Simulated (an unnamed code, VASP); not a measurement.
**One calculation of MoWS4, two programs**

```
S Mo W
1.0
     3.17122    0.00000    0.00000
    -1.58561    2.74635    0.00000
     0.00000    0.00000   24.46000
S Mo W
4 1 1
Direct
  0.66667 0.33333 0.30822
  0.66667 0.33333 0.43548
  0.33333 0.66667 0.56385
  0.33333 0.66667 0.69163
  0.33333 0.66667 0.37184
  0.66667 0.33333 0.62775
```

Alike in both runs: task single point; functional PBEsol; k mesh 12 × 12 × 1; occupations gaussian, width 0.04 eV; no spin polarisation.

|  | VASP | unnamed code |
| --- | --- | --- |
| version | VASP 6.6.1 | unnamed code |
| potentials or method | VASP PAW PBE potentials, release 64 (S, Mo_sv, W_sv) | scalar-relativistic, plane waves, PAW |
| plane-wave cutoff (eV) | 400 | 420 |
| valence electrons in the cell | 52 | 52 |

```tsv
	VASP	unnamed code	unnamed code less VASP
gap on the k mesh at the Fermi level (eV)	1.18	1.17	-0.014
least direct gap on the mesh (eV)	1.51	1.50	0.000
rms of the force components (eV/Å)	0.057	0.061	+0.0040
```

VASP's potentials were made for PBE, not for PBEsol, and the unnamed code warns of the same on its side. The unnamed code's warnings: xc potential rough in thin density.

Neither program's run includes spin-orbit coupling.

Run times:

- unnamed code: 9.9 s of wall time on 2 threads of an AMD EPYC 7R32 (Zen 2), started by `dft run input.yaml --threads 2 --pin off --max-ram 5120MiB --backend cpu --events-out ev --progress --plain --runs-dir out`.

Each time is that of a single run on a shared host, so it is rough. A time includes anything else that the run computed. The unnamed code was a development build. These times show the scale of the cost.
